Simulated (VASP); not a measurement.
Li2IF, 4 atoms in the cell. The structure is trigonal, space group R-3m (No. 166). The conventional cell has a = 3.771 Å, b = 3.771 Å, c = 17.471 Å, α = 90.00°, β = 90.00°, γ = 120.00°. F (site symmetry -3m) has 6 Li at 2.43 Å within 3.2 Å. I (site symmetry -3m) has 6 Li at 2.84 Å and 6 F at 3.64 Å and 6 I at 3.77 Å within 3.8 Å. Li (site symmetry 3m) has 3 F at 2.43 Å and 3 I at 2.84 Å and 3 Li at 3.07 Å within 3.2 Å. 

| Quantity | Value |
| --- | --- |
| Program | VASP 6.6.1 |
| Task | single point |
| Functional | PBE |
| Potentials or basis | VASP PAW PBE potentials, release 64 (F, I, Li_sv) |
| Cutoff | 520 eV |
| k mesh | 6 × 6 × 6 |
| Occupations | gaussian, width 0.01 eV |
| Spin | no spin polarisation |
| Dipole correction | no |
| Further INCAR settings | ALGO = Normal; EDIFF = 1e-06; NBANDS = 18 |

Potentials or basis: VASP PAW PBE potentials, release 64 (F, I, Li_sv).

Launch:

```sh
$ cat potpaw_PBE.64/F/POTCAR potpaw_PBE.64/I/POTCAR potpaw_PBE.64/Li_sv/POTCAR > POTCAR
$ mpirun -np 1 vasp_std > vasp.out
```

Hardware: 1 thread of AMD EPYC 9R45 96-Core Processor (Zen 5) (shared host).

Question: How long does it take, and how much memory?

Answer: Run time: 69 s on 1 thread of AMD EPYC 9R45 96-Core Processor (Zen 5), on a shared host, peak memory 0.3 GiB. Counts: scf iterations 13, k points 32.
